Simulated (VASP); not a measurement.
# ThH (Fm-3m) in VASP: further runs

ThH is run at these levels: PBEsol; tasks: single point.

Everything below comes from runs of VASP 6.6.1. Logs are shortened: lines on timing, memory, paths and dates and some standing lists are left out, and cuts for length are marked.

### 1 The cell of the first run

Symmetry: Fm-3m, No. 225, cubic system. The conventional cell has a = 5.653 Å, b = 5.653 Å, c = 5.653 Å, α = 90.00°, β = 90.00°, γ = 90.00°. Th (site symmetry m-3m) has 6 H at 2.83 Å within 3.7 Å. H (site symmetry m-3m) has 6 Th at 2.83 Å within 3.7 Å.

### 2 Single point, PBEsol

Input file INCAR:

```
SYSTEM = ThH
ALGO = Normal
EDIFF = 1E-6
ENCUT = 500
GGA = PS
GGA_COMPAT = .FALSE.
ISIF = 2
ISMEAR = 0
LASPH = .TRUE.
LCHARG = .FALSE.
LMAXMIX = 6
LREAL = .FALSE.
LWAVE = .FALSE.
NBANDS = 14
NELM = 200
PREC = Accurate
SIGMA = 0.05
```

Input file KPOINTS:

```
k-points
0
G
  6 6 6
  0 0 0
```

Input file POSCAR:

```
ThH
1.0
    0.0000000000      2.8264166544      2.8264166544
    2.8264166544      0.0000000000      2.8264166544
    2.8264166544      2.8264166544      0.0000000000
Th H
1 1
Direct
    0.5000000000      0.5000000000      0.5000000000
    0.0000000000      0.0000000000      0.0000000000
```

Potentials or basis: VASP PAW PBE potentials, release 64 (Th, H).

The run is started by

```sh
> cat potpaw_PBE.64/Th/POTCAR potpaw_PBE.64/H/POTCAR > POTCAR
> mpirun -np 1 vasp_std > vasp.out
```

OUTCAR:

```text
SYSTEM = ThH
   EDIFF = 1E-6
   ENCUT = 500
   GGA = PS
   ISIF = 2
   ISMEAR = 0
   LASPH = .TRUE.
   LREAL = .FALSE.
   NELM = 200
   PREC = Accurate

 ion  position               nearest neighbor table
   1  0.500  0.500  0.500-
   2  0.000  0.000  0.000-

  LATTYP: Found a face centered cubic cell.
 ALAT       =     5.6528333088

  Lattice vectors:

 A1 = (   0.0000000000,   2.8264166544,   2.8264166544)
 A2 = (   2.8264166544,   0.0000000000,   2.8264166544)
 A3 = (   2.8264166544,   2.8264166544,   0.0000000000)

Analysis of symmetry for initial positions (statically):
=====================================================================
 Subroutine PRICEL returns:
 Original cell was already a primitive cell.

 Routine SETGRP: Setting up the symmetry group for a
 face centered cubic supercell.

 Subroutine GETGRP returns: Found 48 space group operations
 (whereof 48 operations were pure point group operations)
 out of a pool of 48 trial point group operations.

The static configuration has the point symmetry O_h .

Analysis of symmetry for dynamics (positions and initial velocities):
=====================================================================
 Subroutine PRICEL returns:
 Original cell was already a primitive cell.

 Routine SETGRP: Setting up the symmetry group for a
 face centered cubic supercell.

 Subroutine GETGRP returns: Found 48 space group operations
 (whereof 48 operations were pure point group operations)
 out of a pool of 48 trial point group operations.

The dynamic configuration has the point symmetry O_h .

 Subroutine INISYM returns: Found 48 space group operations
 (whereof 48 operations are pure point group operations),
 and found     1 'primitive' translations

----------------------------------------------------------------------------------------

                                     Primitive cell

  volume of cell :      45.1584

  direct lattice vectors                    reciprocal lattice vectors
     0.000000000  2.826416654  2.826416654    -0.176902439  0.176902439  0.176902439
     2.826416654  0.000000000  2.826416654     0.176902439 -0.176902439  0.176902439
     2.826416654  2.826416654  0.000000000     0.176902439  0.176902439 -0.176902439

  length of vectors
     3.997156766  3.997156766  3.997156766     0.306404012  0.306404012  0.306404012

  position of ions in fractional coordinates (direct lattice)
     0.500000000  0.500000000  0.500000000
     0.000000000  0.000000000  0.000000000

  ion indices of the primitive-cell ions
   primitive index   ion index
                 1           1
                 2           2

----------------------------------------------------------------------------------------

 KPOINTS: k-points

Automatic generation of k-mesh.
 Grid dimensions read from file:
 generate k-points for:    6    6    6

 Generating k-lattice:

  Cartesian coordinates                     Fractional coordinates (reciprocal lattice)
    -0.029483740  0.029483740  0.029483740     0.166666667  0.000000000  0.000000000
     0.029483740 -0.029483740  0.029483740     0.000000000  0.166666667  0.000000000
     0.029483740  0.029483740 -0.029483740     0.000000000  0.000000000  0.166666667

  Length of vectors
     0.051067335  0.051067335  0.051067335

  Shift w.r.t. Gamma in fractional coordinates (k-lattice)
     0.000000000  0.000000000  0.000000000

 Subroutine IBZKPT returns following result:
 ===========================================

 Found     16 irreducible k-points:

 Following reciprocal coordinates:
            Coordinates               Weight
  0.000000  0.000000  0.000000      1.000000
  0.166667  0.000000  0.000000      8.000000
  0.333333  0.000000  0.000000      8.000000
  0.500000  0.000000  0.000000      4.000000
  0.166667  0.166667  0.000000      6.000000
  0.333333  0.166667  0.000000     24.000000
[... 8 lines left out ...]
 -0.333333  0.333333  0.166667     24.000000
 -0.333333  0.500000  0.166667     12.000000
   k-points           NKPTS =     16   k-points in BZ     NKDIM =     16   number of bands    NBANDS=     14
   number of dos      NEDOS =    301   number of ions     NIONS =      2
   total plane-waves  NPLWV =  27000
   dimension x,y,z NGX =    30 NGY =   30 NGZ =   30
   dimension x,y,z NGXF=    60 NGYF=   60 NGZF=   60
   ions per type =               1   1
   NGX,Y,Z   is equivalent  to a cutoff of  12.48, 12.48, 12.48 a.u.
   NGXF,Y,Z  is equivalent  to a cutoff of  24.95, 24.95, 24.95 a.u.
 SYSTEM =  ThH
   PREC   = accura    normal or accurate (medium, high low for compatibility)
   ISTART =      0    job   : 0-new  1-cont  2-samecut
   ICHARG =      2    charge: 1-file 2-atom 10-const
   ISPIN  =      1    spin polarized calculation?
   LNONCOLLINEAR =      F non collinear calculations
   LSORBIT =      F    spin-orbit coupling
   LASPH  =      T    aspherical Exc in radial PAW
   ENCUT  =  500.0 eV  36.75 Ry    6.06 a.u.   7.29  7.29  7.29*2*pi/ulx,y,z
   NELM   =    200;   NELMIN=  2; NELMDL= -5     # of ELM steps
   EDIFF  = 0.1E-05   stopping-criterion for ELM
   LREAL  =      F    real-space projection
   EDIFFG = 0.1E-04   stopping-criterion for IOM
   NSW    =      0    number of steps for IOM
   IBRION =     -1    ionic relax: 0-MD 1-quasi-New 2-CG
   NFREE  =      0    steps in history (QN), initial steepest desc. (CG)
   ISIF   =      2    stress and relaxation
   ISYM   =      2    0-nonsym 1-usesym 2-fastsym
   POTIM  = 0.5000    time-step for ionic-motion
   TEBEG  =    0.0;   TEEND  =   0.0 temperature during run
   PSTRESS=    0.0 pullay stress
   NELECT =      13.0000    total number of electrons
   NUPDOWN=      -1.0000    fix difference up-down
   EMIN   =  10.00;   EMAX   =-10.00  energy-range for DOS
[... 5 lines left out ...]
     AMIX     =   0.40;   BMIX     =  1.00
     AMIX_MAG =   1.60;   BMIX_MAG =  1.00
  volume/ion in A,a.u.               =      22.58       152.37
  Fermi-wavevector in a.u.,A,eV,Ry     =   1.080960  2.042719 15.898071  1.168475
  Thomas-Fermi vector in A             =   2.216965
   LORBIT       =      0    0 simple, 1 ext, 2 COOP (PROOUT), +10 PAW based schemes
   GGA     = PS    functional components
   LHFCALC =     F    Hartree Fock is set to
   AEXX    =    0.0000 exact exchange contribution
   IVDW    =     0    specifies the selected vdW correction
   LEPSILON=     F    determine dielectric tensor
   LRPA    =     F    only Hartree local field effects (RPA)
 non-spin polarized calculation
 Gauss-broadening in eV      SIGMA  =   0.05
  energy-cutoff  :      500.00
  volume of cell :       45.16
 maximum number of plane-waves:      1167
 NGX is ok and might be reduce to    30
   NGX = 15   NGY = 15   NGZ = 15

 number of electron      12.9999999 magnetization

 Free energy of the ion-electron system (eV)
  ---------------------------------------------------
  ext. energy  EPLUGINS =         0.00000000
  ---------------------------------------------------
  free energy    TOTEN  =       -11.34027359 eV

  energy without entropy =      -11.33958566  energy(sigma->0) =      -11.33992963

 E-fermi :   5.4298     XC(G=0):  -9.9226

 val. band max:        5.3252715962   @ k =  -0.3333   0.1667   0.0000
 cond. band min:       5.4714606709   @ k =   0.1667   0.1667   0.0000
 fundamental gap:      0.1461890748
 Fermi energy:         5.4298494580

 k-point     1 :       0.0000    0.0000    0.0000
  band No.  band energies     occupation
      1     -34.9694      2.00000
      2     -12.3075      2.00000
      3     -12.3075      2.00000
      4     -12.3075      2.00000
      5      -1.1848      2.00000
      6       6.0731      0.00000
      7       6.1835      0.00000
      8       6.1835      0.00000
      9       6.1835      0.00000
     10       6.5522      0.00000
     11       6.5522      0.00000
     12       6.5522      0.00000
     13       7.6246      0.00000
     14       7.6247      0.00000

 k-point     2 :       0.1667    0.0000    0.0000
  band No.  band energies     occupation
      1     -34.9564      2.00000
      2     -12.5560      2.00000
      3     -12.3365      2.00000
      4     -12.3365      2.00000
      5      -0.5676      2.00000
      6       5.1141      2.00000
      7       6.0346      0.00000
      8       6.1809      0.00000
      9       6.1809      0.00000
     10       6.5543      0.00000
     11       6.5543      0.00000
     12       7.0221      0.00000
     13       7.5588      0.00000
     14       7.5588      0.00000

 k-point     3 :       0.3333    0.0000    0.0000
  band No.  band energies     occupation
      1     -34.9302      2.00000
      2     -13.0077      2.00000
      3     -12.3936      2.00000
      4     -12.3936      2.00000
      5       0.7946      2.00000
      6       3.7607      2.00000
      7       5.9234      0.00000
      8       5.9234      0.00000
      9       6.0014      0.00000
     10       6.6585      0.00000
     11       6.6585      0.00000
     12       7.4364      0.00000
     13       7.4412      0.00000
     14       7.4412      0.00000
[... 188 lines left out ...]
 k-point    15 :      -0.3333    0.3333    0.1667
  band No.  band energies     occupation
      1     -34.9041      2.00000
      2     -13.0043      2.00000
      3     -12.7723      2.00000
      4     -12.5564      2.00000
      5       0.9368      2.00000
      6       4.2248      2.00000
      7       5.2853      1.99996
      8       6.0698      0.00000
      9       6.6252      0.00000
     10       6.7630      0.00000
     11       7.1938      0.00000
     12       7.3650      0.00000
     13       7.3902      0.00000
     14       7.4257      0.00000

 k-point    16 :      -0.3333    0.5000    0.1667
  band No.  band energies     occupation
      1     -34.8998      2.00000
      2     -13.0041      2.00000
      3     -12.7563      2.00000
      4     -12.6462      2.00000
      5       0.4863      2.00000
      6       4.3638      2.00000
      7       5.8772      0.00000
      8       5.8953      0.00000
      9       6.7755      0.00000
     10       6.8227      0.00000
     11       7.2850      0.00000
     12       7.3282      0.00000
     13       7.3992      0.00000
     14       7.6388      0.00000

------------------------ aborting loop because EDIFF is reached ----------------------------------------

  FORCE on cell =-STRESS in cart. coord.  units (eV):
  Direction    XX          YY          ZZ          XY          YZ          ZX
  --------------------------------------------------------------------------------------
  -------------------------------------------------------------------------------------
  Total       -4.3877596     -4.3877596     -4.3877596      0.0000000      0.0000000      0.0000000
  in kB     -155.6735624   -155.6735624   -155.6735624      0.0000000      0.0000000      0.0000000
  external PRESSURE =    -155.6735624 kB  Pullay stress =       0.0000000 kB

 VOLUME and BASIS-vectors are now :
 -----------------------------------------------------------------------------
  energy-cutoff  :      500.00
  volume of cell :       45.16
      direct lattice vectors                 reciprocal lattice vectors
     0.000000000  2.826416654  2.826416654    -0.176902439  0.176902439  0.176902439
     2.826416654  0.000000000  2.826416654     0.176902439 -0.176902439  0.176902439
     2.826416654  2.826416654  0.000000000     0.176902439  0.176902439 -0.176902439

 POSITION                                       TOTAL-FORCE (eV/Angst)
 -----------------------------------------------------------------------------------
      2.82642      2.82642      2.82642        -0.000000     -0.000000     -0.000000
      0.00000      0.00000      0.00000         0.000000      0.000000      0.000000
 -----------------------------------------------------------------------------------
    total drift:                               -0.000000     -0.000000      0.000000

  FREE ENERGIE OF THE ION-ELECTRON SYSTEM (eV)
  ---------------------------------------------------
  free  energy   TOTEN  =       -11.3402735947 eV

  energy  without entropy=      -11.3395856625  energy(sigma->0) =      -11.33992963
```

Run time: 11 s. Hardware: 1 thread of AMD EPYC 7R13 (Zen 3), shared host; peak memory 0.15 GiB.

Results:

```yaml
Free_energy: -11.3403 eV
Pressure: -15.6 GPa
Band_gap_on_the_k_mesh: zero (an odd number of electrons rules out a gap without spin polarisation)
```

Caveat: the cell stands under tension; the PAW data sets were made with another functional, which shifts forces and pressure a little; spin-orbit coupling is left out, which moves the levels of the heavy elements; an odd number of electrons without spin polarisation forces a metal; a magnetic or distorted state may lie lower.

(Part 1 of 2 ends here.)

The gap in the log of VASP goes by the Fermi energy; the results here count the filled bands.